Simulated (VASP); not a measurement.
# TePb (zincblende type) (F-43m) in VASP: further runs, part 2 of 2

VASP 6.6.1.

**3. Relaxation of cell and atoms, PBE, target pressure 31 GPa, at which the enthalpy is minimised**

This run uses another cell than the first one, of 30.43 Å³/atom.

File INCAR:

```
  PREC = Accurate
  ENCUT = 600
  EDIFF = 1E-6
  ISMEAR = -1
  SIGMA = 0.1
  LREAL = False
  LASPH = True
  NELM = 60
  ALGO = Normal
  ISIF = 3
  LWAVE = False
  LCHARG = False
  GGA = PE
  IBRION = 2
  NSW = 32
  EDIFFG = -0.005
  PSTRESS = 310.0
```

File KPOINTS:

```
regular mesh
0
Gamma
  12 12 12
```

File POSCAR:

```
TePb
1.0
    0.0000000000      3.1218802739      3.1218802739
    3.1218802739      0.0000000000      3.1218802739
    3.1218802739      3.1218802739      0.0000000000
Pb Te
1 1
Direct
    0.0000000000      0.0000000000      0.0000000000
    0.2500000000      0.2500000000      0.2500000000
```

Potentials or basis: VASP PAW PBE potentials, release 64 (Pb_d, Te).

The run is started by

```
> cat potpaw_PBE.64/Pb_d/POTCAR potpaw_PBE.64/Te/POTCAR > POTCAR
> mpirun -np 1 vasp_std > vasp.out
```

OUTCAR:

```text
PREC = Accurate
   ENCUT = 600
   EDIFF = 1E-6
   ISMEAR = -1
   LREAL = False
   LASPH = True
   NELM = 60
   ISIF = 3
   GGA = PE
   IBRION = 2
   NSW = 32
   EDIFFG = -0.005
   PSTRESS = 310.0

 ion  position               nearest neighbor table
   1  0.000  0.000  0.000-   2 2.70   2 2.70   2 2.70   2 2.70
   2  0.250  0.250  0.250-   1 2.70   1 2.70   1 2.70   1 2.70

  LATTYP: Found a face centered cubic cell.
 ALAT       =     6.2437605478

  Lattice vectors:

 A1 = (   0.0000000000,   3.1218802739,   3.1218802739)
 A2 = (   3.1218802739,   0.0000000000,   3.1218802739)
 A3 = (   3.1218802739,   3.1218802739,   0.0000000000)

Analysis of symmetry for initial positions (statically):
=====================================================================
 Subroutine PRICEL returns:
 Original cell was already a primitive cell.

 Routine SETGRP: Setting up the symmetry group for a
 face centered cubic supercell.

 Subroutine GETGRP returns: Found 24 space group operations
 (whereof 24 operations were pure point group operations)
 out of a pool of 48 trial point group operations.

The static configuration has the point symmetry T_d .

Analysis of symmetry for dynamics (positions and initial velocities):
=====================================================================
 Subroutine PRICEL returns:
 Original cell was already a primitive cell.

 Routine SETGRP: Setting up the symmetry group for a
 face centered cubic supercell.

 Subroutine GETGRP returns: Found 24 space group operations
 (whereof 24 operations were pure point group operations)
 out of a pool of 48 trial point group operations.

The dynamic configuration has the point symmetry T_d .

 Subroutine INISYM returns: Found 24 space group operations
 (whereof 24 operations are pure point group operations),
 and found     1 'primitive' translations

----------------------------------------------------------------------------------------

                                     Primitive cell

  volume of cell :      60.8525

  direct lattice vectors                    reciprocal lattice vectors
[... 122 lines left out ...]
 maximum number of plane-waves:      2085
   NGX = 17   NGY = 17   NGZ = 17

 number of electron      20.0000001 magnetization

 Free energy of the ion-electron system (eV)
  ---------------------------------------------------
  ext. energy  EPLUGINS =         0.00000000
  ---------------------------------------------------
  free energy    TOTEN  =        -4.69848791 eV

  energy without entropy =       -4.67495732  energy(sigma->0) =       -4.68672261

 E-fermi :   7.8571     XC(G=0):  -9.5392

 val. band max:        7.8000786987   @ k =  -0.3333   0.5000   0.1667
 cond. band min:       7.9374781872   @ k =   0.2500   0.2500   0.0000
 fundamental gap:      0.1373994885
 Fermi energy:         7.8571228178

 k-point     1 :       0.0000    0.0000    0.0000
  band No.  band energies     occupation
      1     -10.0079      2.00000
      2     -10.0079      2.00000
      3     -10.0079      2.00000
      4      -9.8453      2.00000
      5      -9.8453      2.00000
      6      -7.0234      2.00000
      7       3.2726      2.00000
      8       5.3087      2.00000
      9       5.3087      2.00000
     10       5.3087      2.00000
     11       8.7233      0.00035
     12       8.7233      0.00035
     13       8.7233      0.00035
     14      11.4487      0.00000
[... 377 lines left out ...]
      1     -10.1295      2.00000
      2      -9.9669      2.00000
      3      -9.9643      2.00000
      4      -9.8481      2.00000
      5      -9.8434      2.00000
      6      -5.1260      2.00000
      7      -1.7981      2.00000
      8       2.7253      2.00000
      9       3.9124      2.00000
     10       6.6877      1.99998
     11       9.6194      0.00000
     12      10.5216      0.00000
     13      12.2836      0.00000
     14      13.8654      0.00000

 [... further k-points ...]

------------------------ aborting loop because EDIFF is reached ----------------------------------------

  FORCE on cell =-STRESS in cart. coord.  units (eV):
  Direction    XX          YY          ZZ          XY          YZ          ZX
  --------------------------------------------------------------------------------------
  -------------------------------------------------------------------------------------
  Total       11.7695304     11.7695304     11.7695304      0.0000000      0.0000000      0.0000000
  in kB      309.8781763    309.8781763    309.8781763      0.0000000      0.0000000      0.0000000
  external PRESSURE =      -0.1218237 kB  Pullay stress =     310.0000000 kB

 VOLUME and BASIS-vectors are now :
 -----------------------------------------------------------------------------
  energy-cutoff  :      600.00
  volume of cell :       60.85
      direct lattice vectors                 reciprocal lattice vectors
     0.000000000  3.121880274  3.121880274    -0.160159890  0.160159890  0.160159890
     3.121880274  0.000000000  3.121880274     0.160159890 -0.160159890  0.160159890
     3.121880274  3.121880274  0.000000000     0.160159890  0.160159890 -0.160159890

 POSITION                                       TOTAL-FORCE (eV/Angst)
 -----------------------------------------------------------------------------------
      0.00000      0.00000      0.00000         0.000000      0.000000      0.000000
      1.56094      1.56094      1.56094        -0.000000     -0.000000     -0.000000
 -----------------------------------------------------------------------------------
    total drift:                                0.000000      0.000000      0.000000

  FREE ENERGIE OF THE ION-ELECTRON SYSTEM (eV)
  ---------------------------------------------------
  free  energy   TOTEN  =        -4.6984879092 eV

  energy  without entropy=       -4.6749573160  energy(sigma->0) =       -4.68672261

  enthalpy is  TOTEN    =         7.0756695058 eV   P V=       11.7741574149

 reached required accuracy - stopping structural energy minimisation
```

OSZICAR:

```text
N       E                     dE             d eps       ncg     rms          rms(c)
DAV:   1     0.166930083824E+03    0.16693E+03   -0.10254E+04  2016   0.158E+03
DAV:   2     0.807523741435E+01   -0.15885E+03   -0.15585E+03  2040   0.365E+02
DAV:   3    -0.447097012254E+01   -0.12546E+02   -0.12389E+02  2730   0.107E+02
DAV:   4    -0.478903551236E+01   -0.31807E+00   -0.31788E+00  2342   0.203E+01
DAV:   5    -0.480191844962E+01   -0.12883E-01   -0.12883E-01  3036   0.382E+00    0.119E+01
DAV:   6    -0.471617802470E+01    0.85740E-01   -0.11988E-01  2584   0.329E+00    0.734E+00
DAV:   7    -0.470067754669E+01    0.15500E-01   -0.11377E-01  2474   0.230E+00    0.554E-01
DAV:   8    -0.469827090818E+01    0.24066E-02   -0.16123E-02  2434   0.125E+00    0.406E-01
DAV:   9    -0.469848490035E+01   -0.21399E-03   -0.13773E-03  2538   0.224E-01    0.102E-01
DAV:  10    -0.469848075483E+01    0.41455E-05   -0.34034E-05  2910   0.496E-02    0.362E-02
DAV:  11    -0.469848831029E+01   -0.75555E-05   -0.36366E-05  2190   0.469E-02    0.497E-02
DAV:  12    -0.469848790916E+01    0.40113E-06   -0.40004E-06  2574   0.228E-02
   1 F= 0.70756695E+01 E0= 0.70874348E+01  d E =0.707567E+01
```

It took 30 s on 1 thread of AMD EPYC 9R45 (Zen 5), shared host; peak memory 0.23 GiB.

What came out:

```yaml
Free_energy: -4.6985 eV
Pressure_after_relaxing: 31.0 GPa
Band_gap_on_the_k_mesh: zero (bands 10 and 11 overlap by 1.12 eV)
```

Final structure:
```yaml
crystal:
  lattice:
    - [0.00000, 3.12188, 3.12188]
    - [3.12188, 0.00000, 3.12188]
    - [3.12188, 3.12188, 0.00000]
  atoms:
    - { symbol: Pb, position: [0.00000, 0.00000, 0.00000] }
    - { symbol: Te, position: [0.25000, 0.25000, 0.25000] }
```

Caveat: the relaxation stopped at its first step, so nothing moved; the cell is relaxed towards a set pressure, so the run minimises the enthalpy, not the energy; spin-orbit coupling is left out, which moves the levels of the heavy elements.

The gap in the log of VASP goes by the Fermi energy; the results here count the filled bands.